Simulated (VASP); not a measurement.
# SnO in VASP: single point with PBE+D3(BJ)

Aim: the single point of SnO with PBE+D3(BJ).

Program: VASP 6.6.1. These are calculated values, not measurements. Logs are shortened: lines on timing, memory, paths and dates and some standing lists are left out, and cuts for length are marked.

**1. The cell of the first run**

The cell holds a slab with vacuum, 20 atoms: a = 3.836 Å, b = 9.518 Å, c = 22.673 Å, α = 90.00°, β = 90.00°, γ = 90.00°.

**2. Single point, PBE+D3(BJ)**

INCAR

```
PREC     = Accurate       # precision mode
ENCUT    = 520            # plane-wave cutoff, eV
EDIFF    = 1E-6           # SCF threshold, eV
ISMEAR   = 0              # smearing method
SIGMA    = 0.1            # smearing width, eV
LREAL    = Auto         
LASPH    = T              # aspherical terms in the spheres
NELM     = 60             # most SCF steps
ALGO     = Normal         # electronic algorithm
ISIF     = 2              # what is computed and relaxed
LWAVE    = F              # write WAVECAR
LCHARG   = F              # write CHGCAR
LDIPOL   = T            
IDIPOL   = 3            
DIPOL    = 0.5 0.5 0.500
GGA      = PE             # functional
IVDW     = 12             # dispersion correction
NBANDS   = 116            # bands
KPAR     = 4
```

KPOINTS

```
Automatic mesh
0
Gamma
  9 4 1
```

POSCAR

```
SnO
1.0
    3.8360583204      0.0000000000      0.0000000000
    0.0000000000      9.5178525435      0.0000000000
    0.0000000000      0.0000000000     22.6734672488
O Sn
10 10
Direct
    0.4998121446      0.1215021389      0.3307831095
    0.5001822969      0.6215021389      0.3308426773
    0.9998197906      0.1215021389      0.4153751341
    0.0001718718      0.6215021389      0.4154377593
    0.4998093654      0.1215021389      0.4999702161
    0.5001795177      0.6215021389      0.5000297839
    0.9998170113      0.1215021389      0.5845622407
    0.0001690925      0.6215021389      0.5846248659
    0.4998065862      0.1215021389      0.6691573227
    0.5001767385      0.6215021389      0.6692168905
    0.9998877540      0.9997679361      0.3307943730
    0.0001066875      0.4997679361      0.3308314138
    0.4998690718      0.2432277863      0.4153850006
    0.5001225905      0.7432277863      0.4154278928
    0.9998849748      0.9997679361      0.4999814796
    0.0001039083      0.4997679361      0.5000185204
    0.4998662926      0.2432277863      0.5845721072
    0.5001198113      0.7432277863      0.5846149994
    0.9998821956      0.9997679361      0.6691685862
    0.0001011291      0.4997679361      0.6692056270
```

Potentials or basis: VASP PAW PBE potentials, release 64 (O, Sn_d).

Run with:

```
> cat potpaw_PBE.64/O/POTCAR potpaw_PBE.64/Sn_d/POTCAR > POTCAR
> mpirun -np 4 vasp_std > vasp.out
```

OUTCAR:

```text
PREC = Accurate
   ENCUT = 520
   EDIFF = 1E-6
   ISMEAR = 0
   LREAL = Auto
   LASPH = T
   NELM = 60
   ISIF = 2
   GGA = PE
   IVDW = 12
 IVDW          = 12

 ion  position               nearest neighbor table
   1  0.500  0.122  0.331-  11 2.24  13 2.24  11 2.24
   2  0.500  0.622  0.331-  12 2.24  14 2.24  12 2.24
   3  1.000  0.122  0.415-  11 2.24  13 2.24  13 2.24  15 2.24
   4  0.000  0.622  0.415-  16 2.24  14 2.24  14 2.24  12 2.24
   5  0.500  0.122  0.500-  15 2.24  13 2.24  17 2.24  15 2.24
   6  0.500  0.622  0.500-  16 2.24  18 2.24  14 2.24  16 2.24
   7  1.000  0.122  0.585-  15 2.24  17 2.24  17 2.24  19 2.24
   8  0.000  0.622  0.585-  20 2.24  18 2.24  18 2.24  16 2.24
   9  0.500  0.122  0.669-  19 2.24  17 2.24  19 2.24
  10  0.500  0.622  0.669-  20 2.24  18 2.24  20 2.24
  11  1.000  1.000  0.331-   3 2.24   1 2.24   1 2.24  13 3.57  13 3.57  14 3.65  14 3.65
  12  0.000  0.500  0.331-   2 2.24   2 2.24   4 2.24  14 3.57  14 3.57  13 3.65  13 3.65
  13  0.500  0.243  0.415-   5 2.24   3 2.24   3 2.24   1 2.24  11 3.57  11 3.57  15 3.57  15 3.57
                            12 3.65  16 3.65  12 3.65  16 3.65
  14  0.500  0.743  0.415-   2 2.24   4 2.24   4 2.24   6 2.24  16 3.57  16 3.57  12 3.57  12 3.57
                            15 3.65  11 3.65  15 3.65  11 3.65
  15  1.000  1.000  0.500-   7 2.24   5 2.24   5 2.24   3 2.24  17 3.57  17 3.57  13 3.57  13 3.57
                            14 3.65  18 3.65  14 3.65  18 3.65
  16  0.000  0.500  0.500-   4 2.24   6 2.24   6 2.24   8 2.24  14 3.57  14 3.57  18 3.57  18 3.57
                            17 3.65  13 3.65  17 3.65  13 3.65
  17  0.500  0.243  0.585-   9 2.24   7 2.24   7 2.24   5 2.24  15 3.57  15 3.57  19 3.57  19 3.57
                            16 3.65  20 3.65  16 3.65  20 3.65
  18  0.500  0.743  0.585-   6 2.24   8 2.24   8 2.24  10 2.24  20 3.57  20 3.57  16 3.57  16 3.57
                            19 3.65  15 3.65  19 3.65  15 3.65
  19  1.000  1.000  0.669-   9 2.24   9 2.24   7 2.24  17 3.57  17 3.57  18 3.65  18 3.65
  20  0.000  0.500  0.669-   8 2.24  10 2.24  10 2.24  18 3.57  18 3.57  17 3.65  17 3.65

  LATTYP: Found a simple orthorhombic cell.
 ALAT       =     3.8360583204
 B/A-ratio  =     2.4811542861
 C/A-ratio  =     5.9106158862

  Lattice vectors:

 A1 = (   3.8360583204,   0.0000000000,   0.0000000000)
 A2 = (   0.0000000000,   9.5178525435,   0.0000000000)
 A3 = (   0.0000000000,   0.0000000000,  22.6734672488)

Analysis of symmetry for initial positions (statically):
=====================================================================
 Subroutine PRICEL returns:
 Original cell was already a primitive cell.

 Routine SETGRP: Setting up the symmetry group for a
 simple orthorhombic supercell.

 Subroutine GETGRP returns: Found  2 space group operations
 (whereof  1 operations were pure point group operations)
 out of a pool of  8 trial point group operations.

The static configuration has the point symmetry C_1 .
 The point group associated with its full space group is C_2 .

Analysis of symmetry for dynamics (positions and initial velocities):
=====================================================================
 Subroutine PRICEL returns:
 Original cell was already a primitive cell.

 Routine SETGRP: Setting up the symmetry group for a
 simple orthorhombic supercell.

 Subroutine GETGRP returns: Found  2 space group operations
 (whereof  1 operations were pure point group operations)
 out of a pool of  8 trial point group operations.

The dynamic configuration has the point symmetry C_1 .
 The point group associated with its full space group is C_2 .

 Subroutine INISYM returns: Found  2 space group operations
 (whereof  1 operations are pure point group operations),
 and found     1 'primitive' translations

----------------------------------------------------------------------------------------

                                     Primitive cell

  volume of cell :     827.8318

  direct lattice vectors                    reciprocal lattice vectors
     3.836058320  0.000000000  0.000000000     0.260684254  0.000000000  0.000000000
     0.000000000  9.517852544  0.000000000     0.000000000  0.105065717  0.000000000
     0.000000000  0.000000000 22.673467249     0.000000000  0.000000000  0.044104415

  length of vectors
     3.836058320  9.517852544 22.673467249     0.260684254  0.105065717  0.044104415

  position of ions in fractional coordinates (direct lattice)
     0.499812145  0.121502139  0.330783109
     0.500182297  0.621502139  0.330842677
[... 64 lines left out ...]
 ===========================================

 Found     15 irreducible k-points:

 Following reciprocal coordinates:
            Coordinates               Weight
  0.000000  0.000000  0.000000      1.000000
  0.111111  0.000000  0.000000      2.000000
  0.222222  0.000000  0.000000      2.000000
  0.333333  0.000000  0.000000      2.000000
  0.444444  0.000000  0.000000      2.000000
  0.000000  0.250000  0.000000      2.000000
  0.111111  0.250000  0.000000      4.000000
  0.222222  0.250000  0.000000      4.000000
  0.333333  0.250000  0.000000      4.000000
  0.444444  0.250000  0.000000      4.000000
  0.000000  0.500000  0.000000      1.000000
  0.111111  0.500000  0.000000      2.000000
  0.222222  0.500000  0.000000      2.000000
  0.333333  0.500000  0.000000      2.000000
  0.444444  0.500000  0.000000      2.000000
   k-points           NKPTS =     15   k-points in BZ     NKDIM =     15   number of bands    NBANDS=    116
   number of dos      NEDOS =    301   number of ions     NIONS =     20
   total plane-waves  NPLWV = 388800
   dimension x,y,z NGX =    30 NGY =   72 NGZ =  180
   dimension x,y,z NGXF=    60 NGYF=  144 NGZF=  360
   ions per type =              10  10
   NGX,Y,Z   is equivalent  to a cutoff of  13.00, 12.58, 13.20 a.u.
   NGXF,Y,Z  is equivalent  to a cutoff of  26.00, 25.15, 26.40 a.u.
 SYSTEM =  unknown system
   PREC   = accura    normal or accurate (medium, high low for compatibility)
   ISTART =      0    job   : 0-new  1-cont  2-samecut
   ICHARG =      2    charge: 1-file 2-atom 10-const
   ISPIN  =      1    spin polarized calculation?
   LNONCOLLINEAR =      F non collinear calculations
   LSORBIT =      F    spin-orbit coupling
   LASPH  =      T    aspherical Exc in radial PAW
   ENCUT  =  520.0 eV  38.22 Ry    6.18 a.u.   7.13 17.70 42.16*2*pi/ulx,y,z
   NELM   =     60;   NELMIN=  2; NELMDL= -5     # of ELM steps
   EDIFF  = 0.1E-05   stopping-criterion for ELM
   LREAL  =      T    real-space projection
   EDIFFG = 0.1E-04   stopping-criterion for IOM
   NSW    =      0    number of steps for IOM
   IBRION =     -1    ionic relax: 0-MD 1-quasi-New 2-CG
   NFREE  =      0    steps in history (QN), initial steepest desc. (CG)
   ISIF   =      2    stress and relaxation
   ISYM   =      2    0-nonsym 1-usesym 2-fastsym
   POTIM  = 0.5000    time-step for ionic-motion
   TEBEG  =    0.0;   TEEND  =   0.0 temperature during run
   PSTRESS=    0.0 pullay stress
   NELECT =     200.0000    total number of electrons
   NUPDOWN=      -1.0000    fix difference up-down
   EMIN   =  10.00;   EMAX   =-10.00  energy-range for DOS
   EFERMI =   0.00;   METHOD = LEGACY
   ISMEAR =     0;   SIGMA  =   0.10  broadening in eV -4-tet -1-fermi 0-gaus
   EFERMI_NEDOS =   21; number of points for ismear=-14 and -15
   IALGO  =     38    algorithm
   IMIX   =      4    mixing-type and parameters
     AMIX     =   0.40;   BMIX     =  1.00
     AMIX_MAG =   1.60;   BMIX_MAG =  1.00
  volume/ion in A,a.u.               =      41.39       279.32
  Fermi-wavevector in a.u.,A,eV,Ry     =   1.019618  1.926798 14.144898  1.039621
  Thomas-Fermi vector in A             =   2.153142
   LORBIT       =      0    0 simple, 1 ext, 2 COOP (PROOUT), +10 PAW based schemes
   GGA     = PE    functional components
   LHFCALC =     F    Hartree Fock is set to
   AEXX    =    0.0000 exact exchange contribution
   IVDW    =    12    specifies the selected vdW correction
   LEPSILON=     F    determine dielectric tensor
   LRPA    =     F    only Hartree local field effects (RPA)
 non-spin polarized calculation
 Gauss-broadening in eV      SIGMA  =   0.10
  energy-cutoff  :      520.00
  volume of cell :      827.83
 maximum number of plane-waves:     22358
 NGX is ok and might be reduce to    30

 number of electron     200.0000065 magnetization

 dipolmoment           0.000000      0.000000     -0.000000 electrons x Angstroem

 Free energy of the ion-electron system (eV)
  ---------------------------------------------------
  ext. energy  EPLUGINS =         0.00000000
  ---------------------------------------------------
  free energy    TOTEN  =      -111.52627680 eV

  energy without entropy =     -111.52625991  energy(sigma->0) =     -111.52626836

 E-fermi :   0.6241     XC(G=0):  -5.0229

 val. band max:        0.3797284071   @ k =   0.1111   0.0000   0.0000
 cond. band min:       0.8674605709   @ k =   0.4444   0.0000   0.0000
 fundamental gap:      0.4877321638
 Fermi energy:         0.6240895249

 k-point     1 :       0.0000    0.0000    0.0000
  band No.  band energies     occupation
      1     -21.2639      2.00000
      2     -21.2518      2.00000
      3     -21.1897      2.00000
      4     -21.1838      2.00000
      5     -21.0846      2.00000
      6     -21.0793      2.00000
[... 1714 lines left out ...]
    111       3.8671      0.00000
    112       3.8671      0.00000
 [bands above 112 left out]

------------------------ aborting loop because EDIFF is reached ----------------------------------------

 vacuum level on the upper side and lower side of the slab       (xc-potential included)        -0.139        -0.139

 Edisp (eV)   -3.56328

 E8    (eV) :    -1.5913

  FORCE on cell =-STRESS in cart. coord.  units (eV):
  Direction    XX          YY          ZZ          XY          YZ          ZX
  --------------------------------------------------------------------------------------
  -------------------------------------------------------------------------------------
  Total     -11.32537    -5.98780    -5.17289     0.00000     0.00000     0.00001
  in kB     -21.91900   -11.58873   -10.01155     0.00000     0.00000     0.00002
  external pressure =      -14.51 kB  Pullay stress =        0.00 kB

 VOLUME and BASIS-vectors are now :
 -----------------------------------------------------------------------------
  energy-cutoff  :      520.00
  volume of cell :      827.83
      direct lattice vectors                 reciprocal lattice vectors
     3.836058320  0.000000000  0.000000000     0.260684254  0.000000000  0.000000000
     0.000000000  9.517852544  0.000000000     0.000000000  0.105065717  0.000000000
     0.000000000  0.000000000 22.673467249     0.000000000  0.000000000  0.044104415

 POSITION                                       TOTAL-FORCE (eV/Angst)
 -----------------------------------------------------------------------------------
      1.91731      1.15644      7.50000         0.000766     -0.281604      0.187640
      1.91873      5.91537      7.50135        -0.001168     -0.281953      0.186344
      3.83537      1.15644      9.41799         0.001368     -0.261165      0.022982
      0.00066      5.91537      9.41941        -0.001507     -0.261969      0.019466
      1.91730      1.15644     11.33606         0.001738      0.103742     -0.001017
      1.91872      5.91537     11.33741        -0.001738      0.103742      0.001017
[... 12 lines left out ...]
      3.83561      9.51564     15.17237         0.001175      0.867573     -0.464551
      0.00039      4.75672     15.17321        -0.000740      0.866798     -0.461649
 -----------------------------------------------------------------------------------
    total drift:                               -0.000002     -0.032757     -0.000001

  FREE ENERGIE OF THE ION-ELECTRON SYSTEM (eV)
  ---------------------------------------------------
  free  energy   TOTEN  =      -115.0895595193 eV

  energy  without entropy=     -115.0895426376  energy(sigma->0) =     -115.08955108

 vacuum level on the upper side and lower side of the slab         4.513         4.513
```

Run time: 12 min. Hardware: 4 MPI ranks of AMD EPYC 7R13 (Zen 3), shared host; peak memory 1.3 GiB.

What came out:

- Free energy: -115.0896 eV
- Largest force: 0.984 eV/Å
- Band gap on the k mesh: 0.49 eV
- Dispersion energy per atom: -0.178 eV

Forces in eV/Å, atoms in the order of the input:
```
O    0.001 -0.282  0.188
O   -0.001 -0.282  0.186
O    0.001 -0.261  0.023
O   -0.002 -0.262  0.019
O    0.002  0.104 -0.001
O   -0.002  0.104  0.001
O    0.002 -0.262 -0.019
O   -0.001 -0.261 -0.023
O    0.001 -0.282 -0.186
O   -0.001 -0.282 -0.188
Sn   0.001  0.867  0.462
Sn  -0.001  0.868  0.465
Sn  -0.001 -0.336 -0.727
Sn   0.001 -0.335 -0.730
Sn   0.001 -0.081  0.001
Sn  -0.001 -0.081 -0.001
Sn  -0.001 -0.335  0.730
Sn   0.001 -0.336  0.727
Sn   0.001  0.868 -0.465
Sn  -0.001  0.867 -0.462
```

Levels at points of the mesh, in eV from the valence-band top:
| k point | band 96 | band 97 | band 98 | band 99 | band 100 | band 101 | band 102 | band 103 | band 104 | band 105 |
| --- | --- | --- | --- | --- | --- | --- | --- | --- | --- | --- |
| (0.00, 0.00, 0.00) | -1.64 | -1.22 | -1.07 | -1.02 | -0.04 | 1.38 | 1.44 | 1.77 | 2.08 | 2.30 |
| (0.00, 0.50, 0.00) | -1.74 | -1.03 | -1.03 | -0.45 | -0.45 | 1.66 | 1.66 | 1.77 | 1.77 | 2.61 |

Caveat: semilocal functionals underestimate gaps, and a narrow one can read as zero; spin-orbit coupling is left out, which moves the levels of the heavy elements.
